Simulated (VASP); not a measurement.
# V (Im-3m) in VASP: further runs

V is run at these levels: PBE; tasks: relaxation of cell and atoms, single point.

Program: VASP 6.6.1. These are calculated values, not measurements. Logs are shortened: lines on timing, memory, paths and dates and some standing lists are left out, and cuts for length are marked.

## Step 1: The cell of the first run

Symmetry: Im-3m, No. 229, cubic system. Conventional cell: a = 2.998 Å, b = 2.998 Å, c = 2.998 Å, α = 90.00°, β = 90.00°, γ = 90.00°. V (site symmetry m-3m) has 14 V at 2.60 to 3.00 Å within 3.4 Å.

## Step 2: Relaxation of cell and atoms, PBE

INCAR

```
SYSTEM = V
  PREC = Accurate
  ENCUT = 600
  EDIFF = 1E-6
  ISMEAR = -1
  SIGMA = 0.05
  LREAL = .False.
  LASPH = .True.
  NELM = 60
  ALGO = Normal
  ISIF = 3
  LWAVE = .False.
  LCHARG = .False.
  GGA = PE
  IBRION = 2
  NSW = 60
  EDIFFG = -0.005
```

KPOINTS

```
Automatic mesh
0
Gamma
  21 21 21
  0 0 0
```

POSCAR

```
V
1.0
   -1.4991847422      1.4991847422      1.4991847422
    1.4991847422     -1.4991847422      1.4991847422
    1.4991847422      1.4991847422     -1.4991847422
V
1
Direct
    0.0000000000      0.0000000000      0.0000000000
```

Potentials or basis: VASP PAW PBE potentials, release 64 (V_sv).

Started as:

```
$ cat potpaw_PBE.64/V_sv/POTCAR > POTCAR
$ mpirun -np 1 vasp_std > vasp.out
```

OUTCAR:

```text
SYSTEM = V
   PREC = Accurate
   ENCUT = 600
   EDIFF = 1E-6
   ISMEAR = -1
   LREAL = .False.
   LASPH = .True.
   NELM = 60
   ISIF = 3
   GGA = PE
   IBRION = 2
   NSW = 60
   EDIFFG = -0.005

 ion  position               nearest neighbor table
   1  0.000  0.000  0.000-

  LATTYP: Found a body centered cubic cell.
 ALAT       =     2.9983694844

  Lattice vectors:

 A1 = (  -1.4991847422,   1.4991847422,   1.4991847422)
 A2 = (   1.4991847422,  -1.4991847422,   1.4991847422)
 A3 = (   1.4991847422,   1.4991847422,  -1.4991847422)

Analysis of symmetry for initial positions (statically):
=====================================================================
 Subroutine PRICEL returns:
 Original cell was already a primitive cell.

 Routine SETGRP: Setting up the symmetry group for a
 body centered cubic supercell.

 Subroutine GETGRP returns: Found 48 space group operations
 (whereof 48 operations were pure point group operations)
 out of a pool of 48 trial point group operations.

The static configuration has the point symmetry O_h .

Analysis of symmetry for dynamics (positions and initial velocities):
=====================================================================
 Subroutine PRICEL returns:
 Original cell was already a primitive cell.

 Routine SETGRP: Setting up the symmetry group for a
 body centered cubic supercell.

 Subroutine GETGRP returns: Found 48 space group operations
 (whereof 48 operations were pure point group operations)
 out of a pool of 48 trial point group operations.

The dynamic configuration has the point symmetry O_h .

 Subroutine INISYM returns: Found 48 space group operations
 (whereof 48 operations are pure point group operations),
 and found     1 'primitive' translations

----------------------------------------------------------------------------------------

                                     Primitive cell

  volume of cell :      13.4780

  direct lattice vectors                    reciprocal lattice vectors
    -1.499184742  1.499184742  1.499184742     0.000000000  0.333514600  0.333514600
     1.499184742 -1.499184742  1.499184742     0.333514600  0.000000000  0.333514600
     1.499184742  1.499184742 -1.499184742     0.333514600  0.333514600  0.000000000

  length of vectors
     2.596664143  2.596664143  2.596664143     0.471660871  0.471660871  0.471660871

  position of ions in fractional coordinates (direct lattice)
     0.000000000  0.000000000  0.000000000

  ion indices of the primitive-cell ions
   primitive index   ion index
                 1           1

----------------------------------------------------------------------------------------

 KPOINTS: Automatic mesh

Automatic generation of k-mesh.
 Grid dimensions read from file:
 generate k-points for:   21   21   21

 Generating k-lattice:

  Cartesian coordinates                     Fractional coordinates (reciprocal lattice)
     0.000000000  0.015881648  0.015881648     0.047619048  0.000000000  0.000000000
     0.015881648  0.000000000  0.015881648     0.000000000  0.047619048  0.000000000
     0.015881648  0.015881648  0.000000000     0.000000000  0.000000000  0.047619048

  Length of vectors
     0.022460041  0.022460041  0.022460041

  Shift w.r.t. Gamma in fractional coordinates (k-lattice)
     0.000000000  0.000000000  0.000000000

 Subroutine IBZKPT returns following result:
 ===========================================

 Found    286 irreducible k-points:

 Following reciprocal coordinates:
            Coordinates               Weight
  0.000000  0.000000  0.000000      1.000000
  0.047619  0.000000  0.000000     12.000000
  0.095238  0.000000  0.000000     12.000000
  0.142857  0.000000  0.000000     12.000000
  0.190476  0.000000  0.000000     12.000000
  0.238095  0.000000  0.000000     12.000000
[... 16 lines left out ...]
  0.142857  0.095238 -0.000000     48.000000
  0.190476  0.095238  0.000000     48.000000
 [... further k-points ...]
   k-points           NKPTS =    286   k-points in BZ     NKDIM =    286   number of bands    NBANDS=     10
   number of dos      NEDOS =    301   number of ions     NIONS =      1
   total plane-waves  NPLWV =  13824
   dimension x,y,z NGX =    24 NGY =   24 NGZ =   24
   dimension x,y,z NGXF=    48 NGYF=   48 NGZF=   48
   ions per type =               1
   NGX,Y,Z   is equivalent  to a cutoff of  15.37, 15.37, 15.37 a.u.
   NGXF,Y,Z  is equivalent  to a cutoff of  30.73, 30.73, 30.73 a.u.
 SYSTEM =  V
   PREC   = accura    normal or accurate (medium, high low for compatibility)
   ISTART =      0    job   : 0-new  1-cont  2-samecut
   ICHARG =      2    charge: 1-file 2-atom 10-const
   ISPIN  =      1    spin polarized calculation?
   LNONCOLLINEAR =      F non collinear calculations
   LSORBIT =      F    spin-orbit coupling
   LASPH  =      T    aspherical Exc in radial PAW
   ENCUT  =  600.0 eV  44.10 Ry    6.64 a.u.   5.19  5.19  5.19*2*pi/ulx,y,z
   NELM   =     60;   NELMIN=  2; NELMDL= -5     # of ELM steps
   EDIFF  = 0.1E-05   stopping-criterion for ELM
   LREAL  =      F    real-space projection
   EDIFFG = -.5E-02   stopping-criterion for IOM
   NSW    =     60    number of steps for IOM
   IBRION =      2    ionic relax: 0-MD 1-quasi-New 2-CG
   NFREE  =      1    steps in history (QN), initial steepest desc. (CG)
   ISIF   =      3    stress and relaxation
   ISYM   =      2    0-nonsym 1-usesym 2-fastsym
   POTIM  = 0.5000    time-step for ionic-motion
   TEBEG  =    0.0;   TEEND  =   0.0 temperature during run
   PSTRESS=    0.0 pullay stress
   NELECT =      13.0000    total number of electrons
   NUPDOWN=      -1.0000    fix difference up-down
   EMIN   =  10.00;   EMAX   =-10.00  energy-range for DOS
   EFERMI =   0.00;   METHOD = LEGACY
   ISMEAR =    -1;   SIGMA  =   0.05  broadening in eV -4-tet -1-fermi 0-gaus
   EFERMI_NEDOS =   21; number of points for ismear=-14 and -15
   IALGO  =     38    algorithm
   IMIX   =      4    mixing-type and parameters
     AMIX     =   0.40;   BMIX     =  1.00
     AMIX_MAG =   1.60;   BMIX_MAG =  1.00
  volume/ion in A,a.u.               =      13.48        90.95
  Fermi-wavevector in a.u.,A,eV,Ry     =   1.617512  3.056654 35.597528  2.616345
  Thomas-Fermi vector in A             =   2.711925
   LORBIT       =      0    0 simple, 1 ext, 2 COOP (PROOUT), +10 PAW based schemes
   GGA     = PE    functional components
   LHFCALC =     F    Hartree Fock is set to
   AEXX    =    0.0000 exact exchange contribution
   IVDW    =     0    specifies the selected vdW correction
   LEPSILON=     F    determine dielectric tensor
   LRPA    =     F    only Hartree local field effects (RPA)
 conjugate gradient relaxation of ions
 non-spin polarized calculation
  energy-cutoff  :      600.00
  volume of cell :       13.48
 maximum number of plane-waves:       466
 NGX is ok and might be reduce to    24

--------------------------------------- Ionic step        1  -------------------------------------------

 number of electron      12.9999999 magnetization

 Free energy of the ion-electron system (eV)
  ---------------------------------------------------
  ext. energy  EPLUGINS =         0.00000000
  ---------------------------------------------------
  free energy    TOTEN  =        -8.99910098 eV

  energy without entropy =       -8.98428773  energy(sigma->0) =       -8.99169436

------------------------ aborting loop because EDIFF is reached ----------------------------------------

  FORCE on cell =-STRESS in cart. coord.  units (eV):
  Direction    XX          YY          ZZ          XY          YZ          ZX
  --------------------------------------------------------------------------------------
  -------------------------------------------------------------------------------------
  Total       -0.0061986     -0.0061986     -0.0061986     -0.0000000      0.0000000     -0.0000000
  in kB       -0.7368544     -0.7368544     -0.7368544     -0.0000000      0.0000000     -0.0000000
  external PRESSURE =      -0.7368544 kB  Pullay stress =       0.0000000 kB

 VOLUME and BASIS-vectors are now :
 -----------------------------------------------------------------------------
  energy-cutoff  :      600.00
  volume of cell :       13.48
      direct lattice vectors                 reciprocal lattice vectors
    -1.499184742  1.499184742  1.499184742     0.000000000  0.333514600  0.333514600
     1.499184742 -1.499184742  1.499184742     0.333514600  0.000000000  0.333514600
     1.499184742  1.499184742 -1.499184742     0.333514600  0.333514600  0.000000000
[... 36 lines left out ...]
 POSITION                                       TOTAL-FORCE (eV/Angst)
 -----------------------------------------------------------------------------------
      1.49874      1.49874      1.49874         0.000000     -0.000000      0.000000
 -----------------------------------------------------------------------------------
    total drift:                               -0.000000     -0.000000      0.000000

  FREE ENERGIE OF THE ION-ELECTRON SYSTEM (eV)
  ---------------------------------------------------
  free  energy   TOTEN  =        -8.9991003673 eV

  energy  without entropy=       -8.9843009793  energy(sigma->0) =       -8.99170067

--------------------------------------- Ionic step        3  -------------------------------------------

 number of electron      12.9999999 magnetization

 Free energy of the ion-electron system (eV)
  ---------------------------------------------------
  ext. energy  EPLUGINS =         0.00000000
  ---------------------------------------------------
  free energy    TOTEN  =        -8.99910237 eV

  energy without entropy =       -8.98429522  energy(sigma->0) =       -8.99169880

 E-fermi :   9.7100     XC(G=0): -12.9030

 val. band max:        9.7058422356   @ k =  -0.1429   0.2381   0.0476
 cond. band min:       9.7104788373   @ k =   0.3333   0.1429   0.0952
 fundamental gap:      0.0046366017
 Fermi energy:         9.7100181009

 k-point     1 :       0.0000    0.0000    0.0000
  band No.  band energies     occupation
      1     -54.0168      2.00000
      2     -27.3169      2.00000
      3     -27.3169      2.00000
      4     -27.3169      2.00000
      5       3.1187      2.00000
      6      10.1157      0.00060
      7      10.1157      0.00060
      8      10.1157      0.00060
      9      12.1246      0.00000
     10      12.1246      0.00000

 k-point     2 :       0.0476    0.0000    0.0000
  band No.  band energies     occupation
      1     -54.0125      2.00000
      2     -27.3377      2.00000
      3     -27.3232      2.00000
      4     -27.3170      2.00000
      5       3.2107      2.00000
      6      10.0763      0.00132
      7      10.1079      0.00070
      8      10.1811      0.00016
      9      12.0781      0.00000
     10      12.1270      0.00000
[... 274 lines left out ...]
 k-point    24 :       0.1905    0.0952    0.0000
  band No.  band energies     occupation
      1     -53.9173      2.00000
      2     -27.7693      2.00000
      3     -27.4492      2.00000
      4     -27.3462      2.00000
      5       5.3337      2.00000
      6       9.3413      1.99875
      7       9.5194      1.95673
      8      11.6465      0.00000
      9      11.8688      0.00000
     10      12.3417      0.00000

 [... further k-points ...]

------------------------ aborting loop because EDIFF is reached ----------------------------------------

  FORCE on cell =-STRESS in cart. coord.  units (eV):
  Direction    XX          YY          ZZ          XY          YZ          ZX
  --------------------------------------------------------------------------------------
  -------------------------------------------------------------------------------------
  Total       -0.0024738     -0.0024738     -0.0024738     -0.0000000     -0.0000000      0.0000000
  in kB       -0.2941782     -0.2941782     -0.2941782     -0.0000000     -0.0000000      0.0000000
  external PRESSURE =      -0.2941782 kB  Pullay stress =       0.0000000 kB

 VOLUME and BASIS-vectors are now :
 -----------------------------------------------------------------------------
  energy-cutoff  :      600.00
  volume of cell :       13.47
      direct lattice vectors                 reciprocal lattice vectors
    -1.499000415  1.499000415  1.499000415     0.000000000  0.333555612  0.333555612
     1.499000415 -1.499000415  1.499000415     0.333555612  0.000000000  0.333555612
     1.499000415  1.499000415 -1.499000415     0.333555612  0.333555612  0.000000000

 POSITION                                       TOTAL-FORCE (eV/Angst)
 -----------------------------------------------------------------------------------
      0.00000      0.00000      0.00000        -0.000000      0.000000     -0.000000
 -----------------------------------------------------------------------------------
    total drift:                               -0.000000     -0.000000      0.000000

  FREE ENERGIE OF THE ION-ELECTRON SYSTEM (eV)
  ---------------------------------------------------
  free  energy   TOTEN  =        -8.9991023685 eV

  energy  without entropy=       -8.9842952236  energy(sigma->0) =       -8.99169880

 reached required accuracy - stopping structural energy minimisation
```

It took 42 s on 1 thread of AMD EPYC 9R45 (Zen 5), shared host; peak memory 0.15 GiB.

Results:

| Property | Result |
| --- | --- |
| Free energy | -8.9991 eV |
| Relaxed volume | 13.47 Å³/atom |
| Relaxed cell | a = 2.596 Å, b = 2.596 Å, c = 2.596 Å, α = 109.47°, β = 109.47°, γ = 109.47° |
| Space group after relaxing (to 0.1 Å) | Im-3m (No. 229) |
| Energy gained by relaxing | 0.0 meV/atom |
| Ionic steps | 3 |
| Pressure after relaxing | 0.0 GPa |
| Band gap on the k mesh | zero (an odd number of electrons rules out a gap without spin polarisation) |

Final structure:
```
V
1.0
    -1.49900    1.49900    1.49900
     1.49900   -1.49900    1.49900
     1.49900    1.49900   -1.49900
V
1
Direct
  0.00000 0.00000 0.00000
```

(Part 1 of 2 ends here.)
